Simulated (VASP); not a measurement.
A run of VASP 6.6.1 is set up as follows.

The input INCAR:

```
ALGO = Normal
EDIFF = 1E-7
EDIFFG = -0.08
ENCUT = 600
GGA = PE
GGA_COMPAT = F
IBRION = 2
ISIF = 3
ISMEAR = 0
LASPH = T
LCHARG = F
LREAL = F
LWAVE = F
NELM = 120
NELMIN = 4
NSW = 36
PREC = Accurate
SIGMA = 0.2
```

KPOINTS

```
k-points
0
Gamma
  4 4 3
```

The input POSCAR:

```
Mg3S2
1.0
    4.5768852700      0.0000000000      0.0000000000
   -2.2884426300      3.9636989100      0.0000000000
    0.0000000000      0.0000000000      5.6202627900
Mg S
3 2
Direct
    0.0000000000      0.0000000000      0.0000000000
    0.3333333300      0.6666666700      0.6449289300
    0.6666666700      0.3333333300      0.3550710700
    0.3333333300      0.6666666700      0.1568725000
    0.6666666700      0.3333333300      0.8431275000
```

Potentials or basis: VASP PAW PBE potentials, release 64 (Mg, S).

Launch:

```console
$ cat potpaw_PBE.64/Mg/POTCAR potpaw_PBE.64/S/POTCAR > POTCAR
$ mpirun -np 1 vasp_std > vasp.out
```

Problem. Predict the band gap on the k mesh.

Solution. Zero (bands 9 and 10 overlap by 1.16 eV).

Problem. Estimate the space group after relaxing (to 0.1 Å).

Solution. P-3m1 (No. 164).

Final structure:
```yaml
crystal:
  lattice:
    - [4.45909, 0.00000, 0.00000]
    - [-2.22954, 3.86168, 0.00000]
    - [0.00000, 0.00000, 6.13189]
  atoms:
    - { symbol: Mg, position: [0.00000, 0.00000, 0.00000] }
    - { symbol: Mg, position: [0.33333, 0.66667, 0.67108] }
    - { symbol: Mg, position: [0.66667, 0.33333, 0.32892] }
    - { symbol: S, position: [0.33333, 0.66667, 0.24720] }
    - { symbol: S, position: [0.66667, 0.33333, 0.75280] }
```

Caveat: the k points lie up to 0.41 Å⁻¹ apart in the final cell, too coarse for converged energies and pressures of a metal.

Run time: the PBE cell relaxation behind this (5 atoms in its input) took 2.1 min on one MPI rank of Intel Xeon 8481C. The host was shared with other jobs.
